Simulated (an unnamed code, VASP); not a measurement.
**Two plane-wave programs on Zr2C**

```
Zr C
1.0
    -2.97115    2.97115    2.59086
     2.97115   -2.97115    2.59086
     2.97115    2.97115   -2.59086
Zr C
4 2
Direct
  0.82762 0.67238 0.50000
  0.32762 0.82762 0.15524
  0.17238 0.32762 0.50000
  0.67238 0.17238 0.84476
  0.75000 0.75000 0.00000
  0.25000 0.25000 0.00000
```

Alike in both runs: functional PBE; k mesh 10 × 10 × 10; occupations gaussian, width 0.1 eV; no spin polarisation.

The unnamed code relaxed the structure, and its values are those at the end. VASP's run is a single point on that final structure, the one shown.

|  | VASP | unnamed code |
| --- | --- | --- |
| version | VASP 6.6.1 | unnamed code |
| potentials or method | VASP PAW PBE potentials, release 64 (Zr_sv, C), cutoff 520 eV | scalar-relativistic, plane waves, PAW |
| valence electrons in the cell | 56 | 56 |

```csv
,VASP,unnamed code,unnamed code less VASP
gap on the k mesh at the Fermi level (eV),none,none,-
pressure (GPa),0.1,0.0,-0.13
```

A gap of «none» marks a metal or a gap that the smearing closes. The functional is the same, so the differences come from potentials, cutoffs and numerics.

How long it took:

|  | unnamed code | VASP |
| --- | --- | --- |
| wall time | 44 s | not given |
| run on | 1 thread | 1 core |
| processor | Intel Xeon 6975P-C (Granite Rapids) | AMD EPYC 7R43 (Zen 3) |
| launch command | `dft run input.yaml --threads 1 --pin off --max-ram 2560MiB --backend cpu --events-out ev --progress --plain --runs-dir out` | `mpirun -np 1 vasp_std > vasp.out` |

Each time is that of a single run on a host shared with other jobs, which can slow it. The unnamed code's time covers its whole relaxation, of 4 steps. The unnamed code was a development build. These times show the scale of the cost.
